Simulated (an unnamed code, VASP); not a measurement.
## One calculation of SnSe3, two programs

Contents of INCAR:

```
  ALGO = Normal
  EDIFF = 1E-7
  EDIFFG = -0.01
  ENCUT = 500
  GGA = PE
  GGA_COMPAT = False
  IBRION = 2
  ISIF = 3
  ISMEAR = 0
  LASPH = True
  LCHARG = False
  LREAL = False
  LWAVE = False
  NELM = 120
  NELMIN = 4
  NSW = 100
  PREC = Accurate
  SIGMA = 0.1
```

Contents of KPOINTS:

```
k-points
0
Gamma
  16 16 16
```

File POSCAR:

```
SnSe3
1.0
   -1.9647581719      1.9647581719      7.2149769634
    1.9647581719     -1.9647581719      7.2149769634
    1.9647581719      1.9647581719     -7.2149769634
Sn Se
1 3
Direct
    0.0000000000      0.0000000000      0.0000000000
    0.5000000000      0.5000000000      0.0000000000
    0.2500000000      0.7500000000      0.5000000000
    0.7500000000      0.2500000000      0.5000000000
```

Input for the unnamed code:

```yaml
crystal:
  lattice:
    - [-1.9647581719, 1.9647581719, 7.2149769634]
    - [1.9647581719, -1.9647581719, 7.2149769634]
    - [1.9647581719, 1.9647581719, -7.2149769634]
  atoms:
    - { symbol: Sn, position: [0.0, 0.0, 0.0] }
    - { symbol: Se, position: [0.5, 0.5, 0.0] }
    - { symbol: Se, position: [0.25, 0.75, 0.5] }
    - { symbol: Se, position: [0.75, 0.25, 0.5] }
basis:
  ecutwfc: 420
kpoints:
  mp_grid: { grid: [16, 16, 16] }
hamiltonian:
  xc: pbe
scf:
  occupations: { method: gaussian, width: 0.1 }
output:
  forces: true
  stress: true
  eigenvalues: true
relax:
  adjacent_minimum: "off"
  f_tol: 0.01
  max_steps: 80
  cell: { stress_tol: 0.05 }
```

Alike in both runs: task relaxation of cell and atoms; functional PBE; k mesh 16 × 16 × 16; occupations gaussian, width 0.1 eV; no spin polarisation.

|  | VASP | unnamed code |
| --- | --- | --- |
| version | VASP 6.6.1 | unnamed code |
| potentials or method | VASP PAW PBE potentials, release 64 (Sn_d, Se) | scalar-relativistic, plane waves, PAW |
| plane-wave cutoff (eV) | 500 | 420 |
| valence electrons in the cell | 32 | 62 |

|  | VASP | unnamed code | unnamed code less VASP |
| --- | --- | --- | --- |
| gap on the k mesh at the Fermi level, each at its own relaxed structure (eV) | none | none | - |
| relaxed volume (Å³/atom) | 27.08 | 27.10 | +0.015 |
| relaxed length of the cell vector where the two differ most in proportion (Å) | 7.597 | 7.601 | +0.0040 |

A gap of «none» marks a metal or a gap that the smearing closes. VASP's potentials hold 32 valence electrons a cell and the unnamed code's 62, so a difference there can come from the potentials and not from the codes.

How long it took:

|  | unnamed code | VASP |
| --- | --- | --- |
| wall time | 118 s | not given |
| run on | 1 thread | 1 core |
| processor | AMD EPYC 9R45 (Zen 5) | Intel Xeon Platinum 8375C (Ice Lake) |
| launch command | `dft run input.yaml --threads 1 --pin off --max-ram 2560MiB --backend cpu --events-out ev --progress --plain --runs-dir out` | `mpirun -np 1 vasp_std > vasp.out` |

Each time is that of a single run on a host shared with other jobs, which can slow it. The unnamed code's time covers its whole relaxation, of 5 steps. The unnamed code was a development build. These times show the scale of the cost.
